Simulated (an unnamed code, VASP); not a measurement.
C in VASP and in the unnamed code

The input INCAR:

```
SYSTEM = C
  PREC = Accurate
  ENCUT = 520
  EDIFF = 1E-7
  ISMEAR = 0
  SIGMA = 0.1
  LREAL = .FALSE.
  LASPH = .TRUE.
  NELM = 100
  ALGO = Normal
  ISIF = 2
  LWAVE = .FALSE.
  LCHARG = .TRUE.
  GGA = PE
  LELF = .TRUE.
  LVHAR = .TRUE.
  NBANDS = 36
```

Contents of KPOINTS:

```
Automatic mesh
0
G
  4 4 2
  0 0 0
```

POSCAR

```
C
1.0
    2.2740249575     -2.6906349877      0.0000000000
    2.2740249575      2.6906349877      0.0000000000
    0.0000000000      0.0000000000      6.0368075815
C
12
Direct
    0.2500000000      0.2500000000      0.0000000000
    0.2500000000      0.2500000000      0.5000000000
    0.7500000000      0.7500000000      0.0000000000
    0.7500000000      0.7500000000      0.5000000000
    0.6038119483      0.3961880517      0.3529333593
    0.6038119483      0.3961880517      0.8529333593
    0.1038119483      0.8961880517      0.1470666407
    0.1038119483      0.8961880517      0.6470666407
    0.3961880517      0.6038119483      0.1470666407
    0.3961880517      0.6038119483      0.6470666407
    0.8961880517      0.1038119483      0.3529333593
    0.8961880517      0.1038119483      0.8529333593
```

Input for the unnamed code:

```yaml
crystal:
  lattice:
    - [2.2740249575, -2.6906349877, 0.0]
    - [2.2740249575, 2.6906349877, 0.0]
    - [0.0, 0.0, 6.0368075815]
  atoms:
    - { symbol: C, position: [0.25, 0.25, 0.0] }
    - { symbol: C, position: [0.25, 0.25, 0.5] }
    - { symbol: C, position: [0.75, 0.75, 0.0] }
    - { symbol: C, position: [0.75, 0.75, 0.5] }
    - { symbol: C, position: [0.6038119483, 0.3961880517, 0.3529333593] }
    - { symbol: C, position: [0.6038119483, 0.3961880517, 0.8529333593] }
    - { symbol: C, position: [0.1038119483, 0.8961880517, 0.1470666407] }
    - { symbol: C, position: [0.1038119483, 0.8961880517, 0.6470666407] }
    - { symbol: C, position: [0.3961880517, 0.6038119483, 0.1470666407] }
    - { symbol: C, position: [0.3961880517, 0.6038119483, 0.6470666407] }
    - { symbol: C, position: [0.8961880517, 0.1038119483, 0.3529333593] }
    - { symbol: C, position: [0.8961880517, 0.1038119483, 0.8529333593] }
basis:
  ecutwfc: 420
kpoints:
  mp_grid: { grid: [4, 4, 2] }
hamiltonian:
  xc: pbe
scf:
  occupations: { method: gaussian, width: 0.1 }
  lower_state_search: "off"
output:
  forces: true
  stress: true
  eigenvalues: true
```

Alike in both runs: task single point; functional PBE; k mesh 4 × 4 × 2; occupations gaussian, width 0.1 eV; no spin polarisation.

```csv
,VASP,unnamed code
version,VASP 6.6.1,unnamed code
potentials or method,"VASP PAW PBE potentials, release 64 (C)","scalar-relativistic, plane waves, PAW"
plane-wave cutoff (eV),520,420
valence electrons in the cell,48,48
```

```csv
,VASP,unnamed code,unnamed code less VASP
gap on the k mesh at the Fermi level (eV),1.15,1.16,+0.009
least direct gap on the mesh (eV),1.15,1.16,+0.009
pressure (GPa),0.6,0.1,-0.52
"traceless stress, the component that is largest in VASP (GPa)",-0.36,-0.20,+0.159
rms of the force components (eV/Å),0.018,0.007,-0.0107
```

Atom by atom the forces differ by 0.015 eV/Å (rms over components).

The k mesh is coarse, so the values compare programs but aren't converged.

Run times:

|  | VASP | unnamed code |
| --- | --- | --- |
| wall time | not given | 2.1 s |
| run on | 1 core | 1 thread |
| processor | Intel Xeon Platinum 8375C (Ice Lake) | Arm Neoverse V1 |
| launch command | `mpirun -np 1 vasp_std > vasp.out` | `dft run input.yaml --threads 1 --pin off --max-ram 2560MiB --backend cpu --events-out ev --progress --plain --runs-dir out` |

Each run was timed once on a host shared with other jobs, which can slow it. A time includes anything else that the run computed. The unnamed code was a development build.
